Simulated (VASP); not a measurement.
# Bi2Te3 (R-3m) in VASP: elastic constants with LDA

Aim: the elastic constants of Bi2Te3 with LDA.

All numbers are computed with VASP 6.6.1; they aren't measurements. Logs are shortened: lines on timing, memory, paths and dates and some standing lists are left out, and cuts for length are marked.

### Step 1. The cell of the first run

It takes space group R-3m (No. 166, trigonal). Conventional cell: a = 4.386 Å, b = 4.386 Å, c = 30.497 Å, α = 90.00°, β = 90.00°, γ = 120.00°. Within 4.0 Å of Bi (site symmetry 3m) lie 6 Te at 3.07 to 3.25 Å. Te (site symmetry -3m) has 6 Bi at 3.25 Å and 12 Te at 4.39 to 4.55 Å within 4.6 Å. Within 4.0 Å of Te (site symmetry 3m) lie 3 Bi at 3.07 Å and 3 Te at 3.64 Å.

### Step 2. Elastic constants, LDA

File INCAR:

```
SYSTEM = Bi2Te3
PREC     = Accurate       ! precision mode
ENCUT    = 500            ! plane-wave cutoff, eV
EDIFF    = 1E-8           ! SCF threshold, eV
ISMEAR   = 0              ! smearing method
SIGMA    = 0.01           ! smearing width, eV
LREAL    = .FALSE.        ! projectors in reciprocal space
LASPH    = .TRUE.         ! aspherical terms in the spheres
NELM     = 120            ! most SCF steps
ALGO     = Normal         ! electronic algorithm
ISIF     = 3              ! what is computed and relaxed
LWAVE    = .FALSE.        ! write WAVECAR
LCHARG   = .FALSE.        ! write CHGCAR
IBRION   = 6              ! ionic algorithm
NFREE    = 2            
POTIM    = 0.015          ! step
NSW      = 1              ! ionic steps
GGA_COMPAT= .FALSE.      
KPAR     = 4
```

File KPOINTS:

```
Automatic mesh
0
G
  6 6 6
  0 0 0
```

File POSCAR:

```
Bi2Te3
1.0
    2.1930000000      1.2661291403     10.1656666667
   -2.1930000000      1.2661291403     10.1656666667
    0.0000000000     -2.5322582807     10.1656666667
Bi Te
2 3
Direct
    0.3999999967      0.3999999967      0.3999999967
    0.6000000033      0.6000000033      0.6000000033
    0.0000000000      0.0000000000      0.0000000000
    0.2095000033      0.2095000033      0.2095000033
    0.7904999967      0.7904999967      0.7904999967
```

Potentials or basis: VASP PAW LDA potentials, release 64 (Bi_d, Te).

Command:

```sh
> cat potpaw_LDA.64/Bi_d/POTCAR potpaw_LDA.64/Te/POTCAR > POTCAR
> mpirun -np 4 vasp_std > vasp.out
```

OUTCAR:

```text
SYSTEM = Bi2Te3
   PREC = Accurate
   ENCUT = 500
   EDIFF = 1E-8
   ISMEAR = 0
   LREAL = .FALSE.
   LASPH = .TRUE.
   NELM = 120
   ISIF = 3
   IBRION = 6
   NFREE = 2
   POTIM = 0.015
   NSW = 1

 ion  position               nearest neighbor table
   1  0.400  0.400  0.400-   5 3.07   5 3.07   5 3.07   3 3.25   3 3.25   3 3.25
   2  0.600  0.600  0.600-   4 3.07   4 3.07   4 3.07   3 3.25   3 3.25   3 3.25
   3  0.000  0.000  0.000-   2 3.25   1 3.25   2 3.25   2 3.25   1 3.25   1 3.25
   4  0.210  0.210  0.210-   2 3.07   2 3.07   2 3.07   5 3.64   5 3.64   5 3.64
   5  0.790  0.790  0.790-   1 3.07   1 3.07   1 3.07   4 3.64   4 3.64   4 3.64

  LATTYP: Found a trigonal (rhomboedric) cell.
 ALAT       =    10.4763118882
 COS(alpha) =     0.9123624111

  Lattice vectors:

 A1 = (   2.1930000000,   1.2661291403,  10.1656666667)
 A2 = (  -2.1930000000,   1.2661291403,  10.1656666667)
 A3 = (   0.0000000000,  -2.5322582807,  10.1656666667)

Analysis of symmetry for initial positions (statically):
=====================================================================
 Subroutine PRICEL returns:
 Original cell was already a primitive cell.

 Routine SETGRP: Setting up the symmetry group for a
 trigonal (rhombohedral) supercell.

 Subroutine GETGRP returns: Found 12 space group operations
 (whereof 12 operations were pure point group operations)
 out of a pool of 12 trial point group operations.

The static configuration has the point symmetry D_3d.

Analysis of symmetry for dynamics (positions and initial velocities):
=====================================================================
 Subroutine PRICEL returns:
 Original cell was already a primitive cell.

 Routine SETGRP: Setting up the symmetry group for a
 trigonal (rhombohedral) supercell.

 Subroutine GETGRP returns: Found 12 space group operations
 (whereof 12 operations were pure point group operations)
 out of a pool of 12 trial point group operations.

The dynamic configuration has the point symmetry D_3d.
[... 1118 lines left out ...]
  Direction    XX          YY          ZZ          XY          YZ          ZX
  --------------------------------------------------------------------------------------
  -------------------------------------------------------------------------------------
  Total       -1.6649812     -1.6649812     -2.1885482      0.0000000      0.0000000      0.0000000
  in kB      -15.7512918    -15.7512918    -20.7044139      0.0000000      0.0000000      0.0000000
  external PRESSURE =     -17.4023325 kB  Pullay stress =       0.0000000 kB
[... 20 lines left out ...]
  FREE ENERGIE OF THE ION-ELECTRON SYSTEM (eV)
  ---------------------------------------------------
  free  energy   TOTEN  =       -21.5743230014 eV

  energy  without entropy=      -21.5743230014  energy(sigma->0) =      -21.57432300

 INTERNAL STRAIN TENSORS FROM STRAINED CELLS
 ============================================

 INTERNAL STRAIN TENSOR FOR ION    1 for displacements in x,y,z  (eV/Angst):
          X           Y           Z          XY          YZ          ZX
  --------------------------------------------------------------------------------
  x    -0.00000    -0.00000     0.00000    -1.21215     0.00000     2.63082
  y    -1.21320     1.21749    -0.00000    -0.00003     2.58081     0.00060
  z     2.37160     2.37240     2.62138     0.00022    -0.00154    -0.00046

 INTERNAL STRAIN TENSORS FROM DISPLACED ATOMS
 ============================================

 INTERNAL STRAIN TENSOR FOR ION    1 for displacements in x,y,z  (eV/Angst):
          X           Y           Z          XY          YZ          ZX
  --------------------------------------------------------------------------------
  x    -0.00000     0.00000    -0.00000    -1.21246     0.00000     2.62533
  y    -1.21246     1.21246    -0.00000     0.00000     2.62533     0.00000
  z     2.40310     2.40310     2.70363     0.00000    -0.00000     0.00000

 INTERNAL STRAIN TENSOR FOR ION    5 for displacements in x,y,z  (eV/Angst):
          X           Y           Z          XY          YZ          ZX
  --------------------------------------------------------------------------------
  x     0.00000     0.00000     0.00000     3.08096     0.00000    -6.54859
  y     3.08096    -3.08096     0.00000    -0.00000    -6.54859     0.00000
  z    -4.65586    -4.65586    -8.73916     0.00000     0.00000     0.00000

 Eigenvectors and eigenvalues of the dynamical matrix
 ----------------------------------------------------

   1 f  =    4.094391 THz    25.725815 2PiTHz  136.574170 cm-1    16.933031 meV
             X         Y         Z           dx          dy          dz
      0.000000 -0.000000 12.198800     0.000000    0.000000   -0.485961
      0.000000 -0.000000 18.298200    -0.000000   -0.000000    0.485961
      0.000000  0.000000  0.000000     0.000000    0.000000    0.000000
      0.000000 -0.000000  6.389122     0.000000    0.000000   -0.513655
      0.000000 -0.000000 24.107878    -0.000000   -0.000000    0.513655
[... 105 lines left out ...]
  15 f/i=    0.002587 THz     0.016255 2PiTHz    0.086296 cm-1     0.010699 meV
             X         Y         Z           dx          dy          dz
      0.000000 -0.000000 12.198800     0.000000    0.000000    0.510498
      0.000000 -0.000000 18.298200     0.000000    0.000000    0.510498
      0.000000  0.000000  0.000000     0.000000    0.000000    0.399546
      0.000000 -0.000000  6.389122     0.000000    0.000000    0.399466
      0.000000 -0.000000 24.107878     0.000000    0.000000    0.399466

--------------------------------------------------------------------------------------------------------

 ELASTIC MODULI CONTR FROM IONIC RELAXATION (kBar)
 Direction    XX          YY          ZZ          XY          YZ          ZX
 --------------------------------------------------------------------------------
 XX        -139.9453    -33.0392   -174.5016      0.0000    113.1310     -0.0000
 YY         -33.0392   -139.9453   -174.5016     -0.0000   -113.1310      0.0000
 ZZ        -174.5016   -174.5016   -364.6603     -0.0000      0.0000      0.0000
 XY           0.0000     -0.0000     -0.0000    -53.4531     -0.0000    113.1310
 YZ         113.1310   -113.1310      0.0000     -0.0000   -239.4615      0.0000
 ZX          -0.0000      0.0000      0.0000    113.1310      0.0000   -239.4615
 --------------------------------------------------------------------------------

 TOTAL ELASTIC MODULI (kBar)
 Direction    XX          YY          ZZ          XY          YZ          ZX
 --------------------------------------------------------------------------------
 XX         724.0295    185.0498    231.3296      0.0000   -141.2811     -0.0000
 YY         185.0498    724.0295    231.3296     -0.0000    141.2811      0.0000
 ZZ         231.3296    231.3296    418.2061     -0.0000     -0.0000      0.0000
 XY           0.0000     -0.0000     -0.0000    269.4899     -0.0000   -141.2811
 YZ        -141.2811    141.2811     -0.0000     -0.0000    287.9367      0.0000
 ZX          -0.0000      0.0000      0.0000   -141.2811      0.0000    287.9367
 --------------------------------------------------------------------------------
```

OSZICAR:

```text
N       E                     dE             d eps       ncg     rms          rms(c)
DAV:   1     0.433009396682E+03    0.43301E+03   -0.21340E+04  1792   0.160E+03
DAV:   2     0.256175430523E+02   -0.40739E+03   -0.39713E+03  1964   0.405E+02
DAV:   3    -0.197649766410E+02   -0.45383E+02   -0.43671E+02  2308   0.147E+02
[... 310 lines left out ...]
DAV:   5    -0.215743238336E+02    0.52424E-05   -0.11929E-05  2324   0.203E-02    0.114E-02
DAV:   6    -0.215743230554E+02    0.77820E-06   -0.51750E-06  2308   0.131E-02    0.577E-03
DAV:   7    -0.215743230904E+02   -0.35037E-07   -0.11067E-06  2068   0.708E-03    0.562E-03
DAV:   8    -0.215743230149E+02    0.75493E-07   -0.17087E-07  2200   0.370E-03    0.242E-03
DAV:   9    -0.215743230010E+02    0.13915E-07   -0.11513E-07  1936   0.171E-03    0.418E-04
DAV:  10    -0.215743230014E+02   -0.41018E-09   -0.16078E-08  1356   0.100E-03
  25 F= -.21574323E+02 E0= -.21574323E+02  d E =-.318606E-23
```

Run time: 79 min. Hardware: 4 MPI ranks of Intel Xeon 6975P-C (Granite Rapids), shared host; peak memory 1.2 GiB.

What came out:

- Voigt bulk modulus: 33 GPa
- Highest phonon frequency at Γ, LO-TO splitting left out: 137 cm⁻¹

Phonon frequencies in cm⁻¹ (negative: imaginary):
```tsv
q point	frequencies
(0.000, 0.000, 0.000)	0 0 0 39 39 59 62 62 96 96 98 105 105 124 137
```

Elastic tensor in Voigt notation (GPa, in the Cartesian axes of the cell as first typed):
```
 71  17  21 -14   0   0
 17  71  21  14   0   0
 21  21  40   0   0   0
-14  14   0  29   0   0
  0   0   0   0  29 -14
  0   0   0   0 -14  27
```

Clamped-ion elastic tensor (GPa):
```
 85  20  39 -25   0   0
 20  85  39  25   0   0
 39  39  77   0   0   0
-25  25   0  53   0   0
  0   0   0   0  53 -25
  0   0   0   0 -25  32
```

Note on the elastic constants: the cell is under a tension of 1.7 GPa (a pressure of −1.7 GPa), the mean of the first three numbers on OUTCAR's first "in kB" line. That line isn't among those quoted here. VASP's IBRION = 6 tables leave the pressure out of the nine constants of the upper-left block (C11, C12, …, C33). This is a convention, and it matters only for a stressed cell: the moduli and the test of stability need the slopes of stress against strain, which include it. So 1.7 GPa was taken from those nine, and the others, such as C44, are unchanged. That makes C11 71 GPa in place of 72, and the Voigt bulk modulus 33 GPa in place of 35. The table in the OUTCAR excerpt is as VASP printed it.

Caveat: the cell is under stress, which shifts elastic constants; spin-orbit coupling is left out, which moves the levels of the heavy elements.
